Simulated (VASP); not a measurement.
Wanted: the native input for a VASP 6.6.1 run.

```
Task                   : single point
Functional             : PBE
Potentials or basis    : VASP PAW PBE potentials, release 64 (C)
Cutoff                 : 600 eV
k mesh                 : 11 × 11 × 4
Occupations            : fermi-dirac, width 0.05 eV
Spin                   : no spin polarisation
Dipole correction      : no
Further INCAR settings : ALGO = Normal; EDIFF = 1e-06; NBANDS = 16
```

The structure of C lies in POSCAR:

```
C
1.0
    2.4478463403      0.0000000000      0.0000000000
   -1.2239231701      2.1198943925      0.0000000000
    0.0000000000      0.0000000000      6.7290998584
C
4
Direct
    0.0000000000      0.0000000000      0.0000000000
    0.0000000000      0.0000000000      0.5000000000
    0.3333333333      0.6666666667      0.0050000000
    0.6666666667      0.3333333333      0.5050000000
```

The input as run:

INCAR

```
PREC     = Accurate       # precision mode
ENCUT    = 600            # plane-wave cutoff, eV
EDIFF    = 1E-6           # SCF threshold, eV
ISMEAR   = -1             # smearing method
SIGMA    = 0.05           # smearing width, eV
LREAL    = False          # projectors in reciprocal space
LASPH    = True           # aspherical terms in the spheres
NELM     = 120            # most SCF steps
ALGO     = Normal         # electronic algorithm
ISIF     = 2              # what is computed and relaxed
LWAVE    = False          # write WAVECAR
LCHARG   = False          # write CHGCAR
GGA      = PE             # functional
NBANDS   = 16             # bands
GGA_COMPAT= False
```

KPOINTS

```
regular mesh
0
Gamma
  11 11 4
```

Potentials or basis: VASP PAW PBE potentials, release 64 (C).

The run is started by

```sh
$ cat potpaw_PBE.64/C/POTCAR > POTCAR
$ mpirun -np 1 vasp_std > vasp.out
```

Results of the run:

| Quantity | Value |
| --- | --- |
| Pressure | 7.3 GPa |
| Largest force | 0.561 eV/Å |

Caveat: the stress differs along the axes, from 3 to 9 GPa; this functional lacks dispersion, which binds layers or chains, so the pressure and a relaxed spacing across them are unreliable.

Wall time 32 s on 1 thread of Intel Xeon 8481C, with other jobs on the host, peak memory 0.16 GiB.
